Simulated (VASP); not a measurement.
The system is NbC (Niobocarbide).

```
Nb C
1.0
     0.00000    2.18893    2.18893
     2.18893    0.00000    2.18893
     2.18893    2.18893    0.00000
Nb C
1 1
Direct
  0.00000 0.00000 0.00000
  0.50000 0.50000 0.50000
```

Base run:

| Item | Value |
| --- | --- |
| Program | VASP 6.6.1 |
| Functional | LDA |
| Potentials or basis | VASP PAW LDA potentials, release 64 (Nb_sv, C) |
| Cutoff | 600 eV |
| k mesh | 10 × 10 × 10 |
| Occupations | fermi-dirac, width 0.05 eV |
| Spin | no spin polarisation |

Its results: pressure 11.8 GPa.

Question: The run is repeated on the same cell with these changes: functional from LDA to PBEsol; potentials or basis from VASP PAW LDA potentials, release 64 (Nb_sv, C) to VASP PAW PBE potentials, release 64 (Nb_sv, C). What comes out?

Answer: Pressure 16.7 GPa.

Caveats: the PAW data sets were made with another functional, which shifts forces and pressure a little (some runs).

Wall time of the runs with 2 atoms in the input: LDA single point, 23 s on one MPI rank of Intel Xeon 6975P-C; PBEsol single point, 37 s on one MPI rank of Intel Xeon 8259CL. Launch command: `mpirun -np 1 vasp_std > vasp.out`. This isn't a like-for-like benchmark. The hosts were shared with other jobs.
